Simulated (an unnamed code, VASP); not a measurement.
## One calculation of Mg2O, two programs

File INCAR:

```
SYSTEM = Mg2O
PREC     = Accurate       ! precision mode
ENCUT    = 750            ! plane-wave cutoff, eV
EDIFF    = 1E-7           ! SCF threshold, eV
ISMEAR   = 0              ! smearing method
SIGMA    = 0.1            ! smearing width, eV
LREAL    = .False.        ! projectors in reciprocal space
LASPH    = .True.         ! aspherical terms in the spheres
NELM     = 120            ! most SCF steps
ALGO     = Normal         ! electronic algorithm
ISIF     = 3              ! what is computed and relaxed
LWAVE    = .False.        ! write WAVECAR
LCHARG   = .False.        ! write CHGCAR
GGA      = PE             ! functional
IBRION   = 2              ! ionic algorithm
NSW      = 90             ! ionic steps
EDIFFG   = -0.04          ! ionic threshold
GGA_COMPAT= .False.      
NELMIN   = 4
```

The input KPOINTS:

```
Automatic mesh
0
Gamma
  8 6 4
  0 0 0
```

POSCAR

```
Mg2O
1.0
    2.0367538100      0.0000000000      0.0000000000
    0.0000000000      3.4252436300      0.0000000000
    0.0000000000      0.0000000000      4.1531616300
Mg O
2 1
Direct
    0.0000000000      0.0000000000      0.7441455200
    0.0000000000      0.5000000000      0.0000000000
    0.0000000000      0.0000000000      0.2558544800
```

Input for the unnamed code:

```yaml
crystal:
  lattice:
    - [2.03675381, 0.0, 0.0]
    - [0.0, 3.42524363, 0.0]
    - [0.0, 0.0, 4.15316163]
  atoms:
    - { symbol: Mg, position: [0.0, 0.0, 0.74414552] }
    - { symbol: Mg, position: [0.0, 0.5, 0.0] }
    - { symbol: O, position: [0.0, 0.0, 0.25585448] }
basis:
  ecutwfc: 420
kpoints:
  mp_grid: { grid: [8, 6, 4] }
hamiltonian:
  xc: pbe
scf:
  occupations: { method: gaussian, width: 0.1 }
  lower_state_search: "off"
output:
  forces: true
  stress: true
  eigenvalues: true
relax:
  adjacent_minimum: "off"
  f_tol: 0.04
  max_steps: 70
  cell: { stress_tol: 0.4 }
```

Alike in both runs: task relaxation of cell and atoms; functional PBE; k mesh 8 × 6 × 4; occupations gaussian, width 0.1 eV; no spin polarisation.

|  | VASP | unnamed code |
| --- | --- | --- |
| version | VASP 6.6.1 | unnamed code |
| potentials or method | VASP PAW PBE potentials, release 64 (Mg_sv, O), cutoff 750 eV | scalar-relativistic, plane waves, PAW |
| valence electrons in the cell | 26 | 26 |

|  | VASP | unnamed code | unnamed code less VASP |
| --- | --- | --- | --- |
| gap on the k mesh at the Fermi level, each at its own relaxed structure (eV) | none | none | - |
| relaxed volume (Å³/atom) | 15.95 | 21.19 | +5.235 |
| relaxed length of the cell vector where the two differ most in proportion (Å) | 2.800 | 3.543 | +0.7429 |

A gap of «none» marks a metal or a gap that the smearing closes. One of these differences is far larger than is usual between the two programs; its cause wasn't traced.

The k mesh is coarse, so the values compare programs but aren't converged. Noted on VASP's run: the volume moved by over 15 %.

Cost of the runs:

|  | unnamed code | VASP |
| --- | --- | --- |
| wall time | 115 s | not given |
| run on | 1 thread | 1 core |
| processor | Arm Neoverse V1 | AMD EPYC 7R43 (Zen 3) |
| launch command | `dft run input.yaml --threads 1 --pin off --max-ram 2560MiB --backend cpu --events-out ev --progress --plain --runs-dir out` | `mpirun -np 1 vasp_std > vasp.out` |

Each run was timed once on a host shared with other jobs, which can slow it. The unnamed code's time covers its whole relaxation, of 27 steps. The unnamed code was a development build.
